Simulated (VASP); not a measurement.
Here is a VASP 6.6.1 calculation.

The input INCAR:

```
SYSTEM = KLi
PREC     = Accurate       ! precision mode
ENCUT    = 750            ! plane-wave cutoff, eV
EDIFF    = 1E-7           ! SCF threshold, eV
ISMEAR   = 0              ! smearing method
SIGMA    = 0.1            ! smearing width, eV
LREAL    = .FALSE.        ! projectors in reciprocal space
LASPH    = .TRUE.         ! aspherical terms in the spheres
NELM     = 120            ! most SCF steps
ALGO     = Normal         ! electronic algorithm
ISIF     = 3              ! what is computed and relaxed
LWAVE    = .FALSE.        ! write WAVECAR
LCHARG   = .FALSE.        ! write CHGCAR
GGA      = PE             ! functional
IBRION   = 2              ! ionic algorithm
NSW      = 90             ! ionic steps
EDIFFG   = -0.04          ! ionic threshold
GGA_COMPAT= .FALSE.      
NELMIN   = 4
```

KPOINTS

```
Automatic mesh
0
G
  6 6 6
  0 0 0
```

POSCAR

```
KLi
1.0
    0.0000000000      2.9146263379      2.9146263379
    2.9146263379      0.0000000000      2.9146263379
    2.9146263379      2.9146263379      0.0000000000
K Li
1 1
Direct
    0.0000000000      0.0000000000      0.0000000000
    0.5000000000      0.5000000000      0.5000000000
```

Potentials or basis: VASP PAW PBE potentials, release 64 (K_sv, Li_sv).

Run with:

```sh
$ cat potpaw_PBE.64/K_sv/POTCAR potpaw_PBE.64/Li_sv/POTCAR > POTCAR
$ mpirun -np 1 vasp_std > vasp.out
```

(1) Estimate the relaxed cell.

(2) What does it give for the band gap on the k mesh?

(3) What does it give for the relaxed volume?

Results:

(1) a = 5.207 Å, b = 5.207 Å, c = 5.207 Å, α = 60.00°, β = 60.00°, γ = 60.00°.

(2) zero (bands 6 and 7 overlap by 0.65 eV).

(3) 49.92 Å³/atom.

Caveat: the volume moved by over 15 % at a fixed basis, so the end points are rough.

Cost: the PBE cell relaxation behind this (2 atoms in its input) took 94 s of wall time on one MPI rank of Intel Xeon (Emerald Rapids). The host was shared with other jobs, which can slow a run.
